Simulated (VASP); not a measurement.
A run of VASP 6.6.1 is set up as follows.

File INCAR:

```
  PREC = Accurate
  ENCUT = 600
  EDIFF = 1E-6
  ISMEAR = 0
  SIGMA = 0.1
  LREAL = False
  LASPH = True
  NELM = 80
  ALGO = Fast
  ISIF = 4
  LWAVE = False
  LCHARG = False
  GGA = PE
  IBRION = 2
  NSW = 50
  EDIFFG = -0.01
```

File KPOINTS:

```
Automatic mesh
0
Gamma
  22 22 12
```

POSCAR

```
Al
1.0
    1.3823378830     -2.3942665490      0.0000000000
    1.3823378830      2.3942665490      0.0000000000
    0.0000000000      0.0000000000      4.5747612284
Al
2
Direct
    0.3333320663      0.6666679337      0.7500000000
    0.6666679337      0.3333320663      0.2500000000
```

Potentials or basis: VASP PAW PBE potentials, release 64 (Al).

The run is started by

```bash
$ cat potpaw_PBE.64/Al/POTCAR > POTCAR
$ mpirun -np 1 vasp_std > vasp.out
```

**Question.** Predict the band gap on the k mesh.

**Answer.** Zero (bands 3 and 4 overlap by 7.59 eV).

Final structure:
```
Al
1.0
     1.38272   -2.39492    0.00000
     1.38272    2.39492    0.00000
     0.00000    0.00000    4.57225
Al
2
Direct
  0.33333 0.66667 0.75000
  0.66667 0.33333 0.25000
```

Run time: the PBE cell relaxation behind this (2 atoms in its input) needed 27 s on one MPI rank of Intel Xeon 6975P-C (Granite Rapids). The host was shared with other jobs, which can slow a run.
